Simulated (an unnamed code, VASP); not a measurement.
## One calculation of Be, two programs

```
CELL_PARAMETERS angstrom
-2.29000 -3.96640 0.00000
3.43500 -1.98320 0.00000
0.00000 0.00000 7.17686
ATOMIC_POSITIONS crystal
Be 0.79087 0.52300 0.96797
Be 0.53133 0.36552 0.21186
Be 0.69414 0.63384 0.46363
Be 0.53726 0.41076 0.72485
Be 0.48596 0.01728 0.95707
Be 0.30785 0.84606 0.26614
Be 0.39635 0.93157 0.61077
Be 0.14376 0.72469 0.78010
Be 0.26265 0.49775 0.01054
Be 0.00320 0.33979 0.25450
Be 0.25557 0.45250 0.49714
Be 0.09704 0.23069 0.75843
Be 0.01842 0.00302 0.00549
Be 0.77481 0.86036 0.21684
Be 0.03500 0.96053 0.49093
Be 0.75799 0.90068 0.73116
Be 0.65073 0.13950 0.44296
```

Alike in both runs: functional PBEsol; k mesh 3 × 3 × 2; occupations fermi-dirac, width 0.1 eV; no spin polarisation.

The unnamed code relaxed the structure, and its values are those at the end. VASP's run is a single point on that final structure, the one shown.

|  | VASP | unnamed code |
| --- | --- | --- |
| version | VASP 6.6.1 | unnamed code |
| potentials or method | VASP PAW PBE potentials, release 64 (Be) | scalar-relativistic, plane waves, PAW |
| plane-wave cutoff (eV) | 520 | 420 |
| valence electrons in the cell | 34 | 34 |

```csv
,VASP,unnamed code,unnamed code less VASP
rms of the force components (eV/Å),0.010,0.010,+0.0002
```

VASP's potentials were made for PBE, not for PBEsol. The functional is the same, so the differences come from potentials, cutoffs and numerics.

The k mesh is coarse, so the values compare programs but aren't converged.

Time and hardware:

|  | unnamed code | VASP |
| --- | --- | --- |
| wall time | 22 s | not given |
| run on | 1 thread | 1 core |
| processor | Intel Xeon 6975P-C (Granite Rapids) | AMD EPYC 9R45 (Zen 5) |
| launch command | `dft run input.yaml --threads 1 --pin off --max-ram 3072MiB --backend cpu --events-out ev --progress --plain --runs-dir out` | `mpirun -np 1 vasp_std > vasp.out` |

Each run was timed once on a host shared with other jobs, which can slow it. The unnamed code's time covers its whole relaxation, of 14 steps. The unnamed code was a development build. These times show the scale of the cost.
